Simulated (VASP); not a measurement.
Here is a VASP 6.6.1 calculation.

The input INCAR:

```
SYSTEM = Al2Ru3
PREC = Accurate
ENCUT = 500
EDIFF = 1E-6
ISMEAR = 0
SIGMA = 0.1
LREAL = .FALSE.
LASPH = .TRUE.
NELM = 200
ALGO = Normal
ISIF = 2
LWAVE = .FALSE.
LCHARG = .FALSE.
ISPIN = 2
MAGMOM = 0 0 1 1 1
LORBIT = 11
LMAXMIX = 4
GGA = PE
NBANDS = 36
GGA_COMPAT = .FALSE.
```

KPOINTS

```
Automatic mesh
0
G
  6 6 4
  0 0 0
```

File POSCAR:

```
Al2Ru3
1.0
    4.1032271233      0.0000000000      0.0000000000
   -2.0516135617      3.5534989263      0.0000000000
    0.0000000000      0.0000000000      5.1398617892
Al Ru
2 3
Direct
    0.3333333333      0.6666666667      0.1522722283
    0.6666666667      0.3333333333      0.8477277717
    0.3333333333      0.6666666667      0.6359591638
    0.0000000000      0.0000000000      0.0000000000
    0.6666666667      0.3333333333      0.3640408362
```

Potentials or basis: VASP PAW PBE potentials, release 64 (Al, Ru_pv).

Run with:

```bash
$ cat potpaw_PBE.64/Al/POTCAR potpaw_PBE.64/Ru_pv/POTCAR > POTCAR
$ mpirun -np 1 vasp_std > vasp.out
```

Problem. Estimate the pressure.

Solution. 0.0 GPa.

Problem. What does it give for the net moment?

Solution. 0.00 μB per cell.

Problem. Estimate the largest force.

Solution. 0.031 eV/Å.

Forces in eV/Å, atoms in the order of the input:
```
Al   0.000  0.000 -0.031
Al   0.000  0.000  0.031
Ru   0.000  0.000 -0.018
Ru   0.000  0.000  0.000
Ru   0.000  0.000  0.018
```

Cost: the PBE single point behind this (5 atoms in its input) took 3.8 min on one MPI rank of Intel Xeon 8259CL. The host was shared with other jobs.
